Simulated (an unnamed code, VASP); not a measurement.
One calculation of CaSe, two programs

Contents of INCAR:

```
PREC     = Accurate       # precision mode
ENCUT    = 500            # plane-wave cutoff, eV
EDIFF    = 1E-7           # SCF threshold, eV
ISMEAR   = 0              # smearing method
SIGMA    = 0.02           # smearing width, eV
LREAL    = F              # projectors in reciprocal space
LASPH    = T              # aspherical terms in the spheres
NELM     = 120            # most SCF steps
ALGO     = Normal         # electronic algorithm
ISIF     = 3              # what is computed and relaxed
LWAVE    = F              # write WAVECAR
LCHARG   = F              # write CHGCAR
IBRION   = 2              # ionic algorithm
NSW      = 100            # ionic steps
EDIFFG   = -0.002         # ionic threshold
GGA_COMPAT= F            
NELMIN   = 4
```

KPOINTS

```
regular mesh
0
Gamma
  8 8 8
```

Contents of POSCAR:

```
CaSe
1.0
    0.0000000000      2.9450000000      2.9450000000
    2.9450000000      0.0000000000      2.9450000000
    2.9450000000      2.9450000000      0.0000000000
Ca Se
1 1
Direct
    0.0000000000      0.0000000000      0.0000000000
    0.5000000000      0.5000000000      0.5000000000
```

Input for the unnamed code:

```yaml
crystal:
  lattice:
    - [0.0, 2.945, 2.945]
    - [2.945, 0.0, 2.945]
    - [2.945, 2.945, 0.0]
  atoms:
    - { symbol: Ca, position: [0.0, 0.0, 0.0] }
    - { symbol: Se, position: [0.5, 0.5, 0.5] }
basis:
  ecutwfc: 420
kpoints:
  mp_grid: { grid: [8, 8, 8] }
hamiltonian:
  xc: lda
  pseudopotentials: { kind: paw, paw: { folder: soft_1 } }
scf:
  occupations: { method: gaussian, width: 0.02 }
output:
  forces: true
  stress: true
  eigenvalues: true
  write_density: true
  write_potential: true
  elf: true
  volumetric_format: npy
relax:
  adjacent_minimum: "off"
  f_tol: 0.002
  max_steps: 80
  cell: { stress_tol: 0.02 }
```

Alike in both runs: task relaxation of cell and atoms; functional LDA; k mesh 8 × 8 × 8; occupations gaussian, width 0.02 eV; no spin polarisation.

```csv
,VASP,unnamed code
version,VASP 6.6.1,unnamed code
potentials or method,"VASP PAW LDA potentials, release 64 (Ca_sv, Se), cutoff 500 eV","scalar-relativistic, plane waves, PAW"
valence electrons in the cell,16,26
```

```tsv
	VASP	unnamed code	unnamed code less VASP
gap on the k mesh at the Fermi level, each at its own relaxed structure (eV)	1.71	1.71	+0.003
relaxed volume (Å³/atom)	24.40	24.27	-0.129
relaxed cell length with the largest relative difference (Å)	4.102	4.094	-0.0073
```

LDA's correlation is that of Perdew and Zunger in VASP and of Perdew and Wang (1992) in the unnamed code. VASP's potentials hold 16 valence electrons a cell and the unnamed code's 26, so a difference there can come from the potentials and not from the codes.

Cost of the runs:

- unnamed code: 3.3 s of wall time on 2 threads of an AMD EPYC 7R13 (Zen 3), started by `dft run input.yaml --threads 2 --pin off --max-ram 32768MiB --backend cpu --events-out ev --progress --plain --runs-dir out`.

Each run was timed once on a host shared with other jobs, which can slow it. The unnamed code's time covers its whole relaxation, of 5 steps. The unnamed code was a development build. These times show the scale of the cost.
